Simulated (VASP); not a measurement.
# NbTe7 (Pm-3m) in VASP: single point with PBE

Aim: the single point of NbTe7 with PBE.

Program: VASP 6.6.1. These are calculated values, not measurements. Logs are shortened: lines on timing, memory, paths and dates and some standing lists are left out, and cuts for length are marked.

## Step 1: The cell of the first run

It takes space group Pm-3m (No. 221, cubic). The conventional cell has a = 6.219 Å, b = 6.219 Å, c = 6.219 Å, α = 90.00°, β = 90.00°, γ = 90.00°. Nb (site symmetry m-3m) has 6 Te at 3.11 Å within 4.1 Å. Te (site symmetry 4/mmm) has 2 Nb at 3.11 Å and 4 Te at 3.11 Å within 4.1 Å. Within 4.1 Å of Te (site symmetry 4/mmm) lie 6 Te at 3.11 Å. Te (site symmetry m-3m) has 6 Te at 3.11 Å within 4.1 Å.

## Step 2: Single point, PBE

INCAR

```
SYSTEM = NbTe7
  PREC = Accurate
  ENCUT = 500
  EDIFF = 1E-6
  ISMEAR = 0
  SIGMA = 0.2
  LREAL = .False.
  LASPH = .True.
  NELM = 120
  ALGO = Normal
  ISIF = 2
  LWAVE = .False.
  LCHARG = .False.
  GGA = PE
  NBANDS = 38
  GGA_COMPAT = .False.
```

KPOINTS

```
regular mesh
0
Gamma
  3 3 3
  0 0 0
```

POSCAR

```
NbTe7
1.0
    6.2194295076      0.0000000000      0.0000000000
    0.0000000000      6.2194295076      0.0000000000
    0.0000000000      0.0000000000      6.2194295076
Nb Te
1 7
Direct
    0.0000000000      0.0000000000      0.0000000000
    0.5000000000      0.0000000000      0.0000000000
    0.5000000000      0.0000000000      0.5000000000
    0.5000000000      0.5000000000      0.5000000000
    0.0000000000      0.5000000000      0.5000000000
    0.5000000000      0.5000000000      0.0000000000
    0.0000000000      0.5000000000      0.0000000000
    0.0000000000      0.0000000000      0.5000000000
```

Potentials or basis: VASP PAW PBE potentials, release 64 (Nb_sv, Te).

Started as:

```console
> cat potpaw_PBE.64/Nb_sv/POTCAR potpaw_PBE.64/Te/POTCAR > POTCAR
> mpirun -np 1 vasp_std > vasp.out
```

OUTCAR:

```text
SYSTEM = NbTe7
   PREC = Accurate
   ENCUT = 500
   EDIFF = 1E-6
   ISMEAR = 0
   LREAL = .False.
   LASPH = .True.
   NELM = 120
   ISIF = 2
   GGA = PE

 ion  position               nearest neighbor table
   1  0.000  0.000  0.000-   2 3.11   7 3.11   8 3.11   8 3.11   7 3.11   2 3.11
   2  0.500  0.000  0.000-   1 3.11   3 3.11   6 3.11   3 3.11   6 3.11   1 3.11
   3  0.500  0.000  0.500-   2 3.11   4 3.11   8 3.11   2 3.11   4 3.11   8 3.11
   4  0.500  0.500  0.500-   3 3.11   5 3.11   6 3.11   6 3.11   3 3.11   5 3.11
   5  0.000  0.500  0.500-   4 3.11   7 3.11   8 3.11   7 3.11   8 3.11   4 3.11
   6  0.500  0.500  0.000-   2 3.11   4 3.11   7 3.11   4 3.11   2 3.11   7 3.11
   7  0.000  0.500  0.000-   1 3.11   5 3.11   6 3.11   5 3.11   1 3.11   6 3.11
   8  0.000  0.000  0.500-   1 3.11   3 3.11   5 3.11   1 3.11   5 3.11   3 3.11

  LATTYP: Found a simple cubic cell.
 ALAT       =     6.2194295076

  Lattice vectors:

 A1 = (   6.2194295076,   0.0000000000,   0.0000000000)
 A2 = (   0.0000000000,   6.2194295076,   0.0000000000)
 A3 = (   0.0000000000,   0.0000000000,   6.2194295076)

Analysis of symmetry for initial positions (statically):
=====================================================================
 Subroutine PRICEL returns:
 Original cell was already a primitive cell.

 Routine SETGRP: Setting up the symmetry group for a
 simple cubic supercell.

 Subroutine GETGRP returns: Found 48 space group operations
 (whereof 48 operations were pure point group operations)
 out of a pool of 48 trial point group operations.

The static configuration has the point symmetry O_h .

Analysis of symmetry for dynamics (positions and initial velocities):
=====================================================================
 Subroutine PRICEL returns:
 Original cell was already a primitive cell.

 Routine SETGRP: Setting up the symmetry group for a
 simple cubic supercell.

 Subroutine GETGRP returns: Found 48 space group operations
 (whereof 48 operations were pure point group operations)
 out of a pool of 48 trial point group operations.

The dynamic configuration has the point symmetry O_h .

 Subroutine INISYM returns: Found 48 space group operations
 (whereof 48 operations are pure point group operations),
 and found     1 'primitive' translations

----------------------------------------------------------------------------------------

                                     Primitive cell

  volume of cell :     240.5756

  direct lattice vectors                    reciprocal lattice vectors
     6.219429508  0.000000000  0.000000000     0.160786451  0.000000000  0.000000000
     0.000000000  6.219429508  0.000000000     0.000000000  0.160786451  0.000000000
     0.000000000  0.000000000  6.219429508     0.000000000  0.000000000  0.160786451

  length of vectors
     6.219429508  6.219429508  6.219429508     0.160786451  0.160786451  0.160786451

  position of ions in fractional coordinates (direct lattice)
     0.000000000  0.000000000  0.000000000
     0.500000000  0.000000000  0.000000000
     0.500000000  0.000000000  0.500000000
     0.500000000  0.500000000  0.500000000
     0.000000000  0.500000000  0.500000000
     0.500000000  0.500000000  0.000000000
     0.000000000  0.500000000  0.000000000
     0.000000000  0.000000000  0.500000000

  ion indices of the primitive-cell ions
   primitive index   ion index
                 1           1
                 2           2
                 3           3
                 4           4
                 5           5
                 6           6
                 7           7
                 8           8

----------------------------------------------------------------------------------------

 KPOINTS: regular mesh

Automatic generation of k-mesh.
 Grid dimensions read from file:
 generate k-points for:    3    3    3

 Generating k-lattice:

  Cartesian coordinates                     Fractional coordinates (reciprocal lattice)
     0.053595484  0.000000000  0.000000000     0.333333333  0.000000000  0.000000000
     0.000000000  0.053595484  0.000000000     0.000000000  0.333333333  0.000000000
     0.000000000  0.000000000  0.053595484     0.000000000  0.000000000  0.333333333

  Length of vectors
     0.053595484  0.053595484  0.053595484

  Shift w.r.t. Gamma in fractional coordinates (k-lattice)
     0.000000000  0.000000000  0.000000000

 Subroutine IBZKPT returns following result:
 ===========================================

 Found      4 irreducible k-points:

 Following reciprocal coordinates:
            Coordinates               Weight
  0.000000  0.000000  0.000000      1.000000
  0.333333  0.000000  0.000000      6.000000
  0.333333  0.333333  0.000000     12.000000
  0.333333  0.333333  0.333333      8.000000
   k-points           NKPTS =      4   k-points in BZ     NKDIM =      4   number of bands    NBANDS=     38
   number of dos      NEDOS =    301   number of ions     NIONS =      8
   total plane-waves  NPLWV = 110592
   dimension x,y,z NGX =    48 NGY =   48 NGZ =   48
   dimension x,y,z NGXF=    96 NGYF=   96 NGZF=   96
   ions per type =               1   7
   NGX,Y,Z   is equivalent  to a cutoff of  12.83, 12.83, 12.83 a.u.
   NGXF,Y,Z  is equivalent  to a cutoff of  25.66, 25.66, 25.66 a.u.
 SYSTEM =  NbTe7
   PREC   = accura    normal or accurate (medium, high low for compatibility)
   ISTART =      0    job   : 0-new  1-cont  2-samecut
   ICHARG =      2    charge: 1-file 2-atom 10-const
   ISPIN  =      1    spin polarized calculation?
   LNONCOLLINEAR =      F non collinear calculations
   LSORBIT =      F    spin-orbit coupling
   LASPH  =      T    aspherical Exc in radial PAW
   ENCUT  =  500.0 eV  36.75 Ry    6.06 a.u.  11.34 11.34 11.34*2*pi/ulx,y,z
   NELM   =    120;   NELMIN=  2; NELMDL= -5     # of ELM steps
   EDIFF  = 0.1E-05   stopping-criterion for ELM
   LREAL  =      F    real-space projection
   EDIFFG = 0.1E-04   stopping-criterion for IOM
   NSW    =      0    number of steps for IOM
   IBRION =     -1    ionic relax: 0-MD 1-quasi-New 2-CG
   NFREE  =      0    steps in history (QN), initial steepest desc. (CG)
   ISIF   =      2    stress and relaxation
   ISYM   =      2    0-nonsym 1-usesym 2-fastsym
   POTIM  = 0.5000    time-step for ionic-motion
   TEBEG  =    0.0;   TEEND  =   0.0 temperature during run
   PSTRESS=    0.0 pullay stress
   NELECT =      55.0000    total number of electrons
   NUPDOWN=      -1.0000    fix difference up-down
   EMIN   =  10.00;   EMAX   =-10.00  energy-range for DOS
   EFERMI =   0.00;   METHOD = LEGACY
   ISMEAR =     0;   SIGMA  =   0.20  broadening in eV -4-tet -1-fermi 0-gaus
   EFERMI_NEDOS =   21; number of points for ismear=-14 and -15
   IALGO  =     38    algorithm
   IMIX   =      4    mixing-type and parameters
     AMIX     =   0.40;   BMIX     =  1.00
     AMIX_MAG =   1.60;   BMIX_MAG =  1.00
  volume/ion in A,a.u.               =      30.07       202.94
  Fermi-wavevector in a.u.,A,eV,Ry     =   1.001026  1.891664 13.633748  1.002052
  Thomas-Fermi vector in A             =   2.133421
   LORBIT       =      0    0 simple, 1 ext, 2 COOP (PROOUT), +10 PAW based schemes
   GGA     = PE    functional components
   LHFCALC =     F    Hartree Fock is set to
   AEXX    =    0.0000 exact exchange contribution
   IVDW    =     0    specifies the selected vdW correction
   LEPSILON=     F    determine dielectric tensor
   LRPA    =     F    only Hartree local field effects (RPA)
 non-spin polarized calculation
 Gauss-broadening in eV      SIGMA  =   0.20
  energy-cutoff  :      500.00
  volume of cell :      240.58
 maximum number of plane-waves:      6127
 NGX is ok and might be reduce to    48

 number of electron      54.9999994 magnetization

 Free energy of the ion-electron system (eV)
  ---------------------------------------------------
  ext. energy  EPLUGINS =         0.00000000
  ---------------------------------------------------
  free energy    TOTEN  =       -29.31132156 eV

  energy without entropy =      -29.00953634  energy(sigma->0) =      -29.16042895

 E-fermi :   7.3371     XC(G=0):  -9.6901

 val. band max:        7.3340428344   @ k =   0.3333   0.3333   0.0000
 cond. band min:       7.3390115092   @ k =   0.3333   0.3333   0.0000
 fundamental gap:      0.0049686748
 Fermi energy:         7.3370571143

 k-point     1 :       0.0000    0.0000    0.0000
  band No.  band energies     occupation
      1     -48.2420      2.00000
      2     -24.2854      2.00000
      3     -24.2854      2.00000
      4     -24.2854      2.00000
      5      -6.6247      2.00000
      6      -4.8886      2.00000
[... 30 lines left out ...]
     37      10.2960      0.00000
     38      10.2960      0.00000

 k-point     2 :       0.3333    0.0000    0.0000
  band No.  band energies     occupation
      1     -48.2420      2.00000
      2     -24.2854      2.00000
      3     -24.2854      2.00000
      4     -24.2854      2.00000
      5      -6.3062      2.00000
      6      -5.3361      2.00000
[... 30 lines left out ...]
     37      10.6315      0.00000
     38      10.9039      0.00000

 k-point     3 :       0.3333    0.3333    0.0000
  band No.  band energies     occupation
      1     -48.2420      2.00000
      2     -24.2854      2.00000
      3     -24.2854      2.00000
      4     -24.2853      2.00000
      5      -5.9770      2.00000
      6      -5.1506      2.00000
[... 30 lines left out ...]
     37      10.5823      0.00000
     38      10.7961      0.00000

 k-point     4 :       0.3333    0.3333    0.3333
  band No.  band energies     occupation
      1     -48.2420      2.00000
      2     -24.2853      2.00000
      3     -24.2853      2.00000
      4     -24.2853      2.00000
      5      -5.6411      2.00000
      6      -4.7915      2.00000
[... 30 lines left out ...]
     37       9.3458      0.00000
     38      10.6137      0.00000

------------------------ aborting loop because EDIFF is reached ----------------------------------------

  FORCE on cell =-STRESS in cart. coord.  units (eV):
  Direction    XX          YY          ZZ          XY          YZ          ZX
  --------------------------------------------------------------------------------------
  -------------------------------------------------------------------------------------
  Total       -0.1225910     -0.1225910     -0.1225910     -0.0000000     -0.0000000      0.0000000
  in kB       -0.8164271     -0.8164271     -0.8164271     -0.0000000     -0.0000000      0.0000000
  external PRESSURE =      -0.8164271 kB  Pullay stress =       0.0000000 kB

 VOLUME and BASIS-vectors are now :
 -----------------------------------------------------------------------------
  energy-cutoff  :      500.00
  volume of cell :      240.58
      direct lattice vectors                 reciprocal lattice vectors
     6.219429508  0.000000000  0.000000000     0.160786451  0.000000000  0.000000000
     0.000000000  6.219429508  0.000000000     0.000000000  0.160786451  0.000000000
     0.000000000  0.000000000  6.219429508     0.000000000  0.000000000  0.160786451

 POSITION                                       TOTAL-FORCE (eV/Angst)
 -----------------------------------------------------------------------------------
      0.00000      0.00000      0.00000         0.000000      0.000000      0.000000
      3.10971      0.00000      0.00000         0.000000      0.000000      0.000000
      3.10971      0.00000      3.10971         0.000000      0.000000      0.000000
      3.10971      3.10971      3.10971         0.000000      0.000000      0.000000
      0.00000      3.10971      3.10971         0.000000      0.000000      0.000000
      3.10971      3.10971      0.00000         0.000000      0.000000      0.000000
      0.00000      3.10971      0.00000         0.000000      0.000000      0.000000
      0.00000      0.00000      3.10971         0.000000      0.000000      0.000000
 -----------------------------------------------------------------------------------
    total drift:                               -0.000000      0.000000      0.000000

  FREE ENERGIE OF THE ION-ELECTRON SYSTEM (eV)
  ---------------------------------------------------
  free  energy   TOTEN  =       -29.3113215634 eV

  energy  without entropy=      -29.0095363388  energy(sigma->0) =      -29.16042895
```

It took 69 s on 1 thread of Intel Xeon 8481C, shared host; peak memory 0.32 GiB.

Results:

- Free energy: -29.3113 eV
- Pressure: -0.1 GPa
- Band gap on the k mesh: zero (an odd number of electrons rules out a gap without spin polarisation)

Caveat: spin-orbit coupling is left out, which moves the levels of the heavy elements; an odd number of electrons without spin polarisation forces a metal; a magnetic or distorted state may lie lower.
